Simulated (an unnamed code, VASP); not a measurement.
**One calculation of RbCl, two programs**

```xyz
2
Lattice="0.0000 3.3488 3.3488 3.3488 0.0000 3.3488 3.3488 3.3488 0.0000" Properties=species:S:1:pos:R:3 pbc="T T T"
Rb    0.0000    0.0000    0.0000
Cl    3.3488    3.3488    3.3488
```

Alike in both runs: functional PBE; k mesh 6 × 6 × 6; occupations gaussian, width 0.02 eV; no spin polarisation.

The unnamed code relaxed the structure, and its values are those at the end. VASP's run is a single point on that final structure, the one shown.

|  | VASP | unnamed code |
| --- | --- | --- |
| version | VASP 6.6.1 | unnamed code |
| potentials or method | VASP PAW PBE potentials, release 64 (Rb_sv, Cl), cutoff 500 eV | scalar-relativistic, plane waves, PAW |
| valence electrons in the cell | 16 | 16 |

|  | VASP | unnamed code | unnamed code less VASP |
| --- | --- | --- | --- |
| gap on the k mesh at the Fermi level (eV) | 4.83 | 4.84 | +0.003 |
| least direct gap on the mesh (eV) | 4.83 | 4.84 | +0.003 |
| pressure (GPa) | 0.0 | 0.0 | +0.01 |
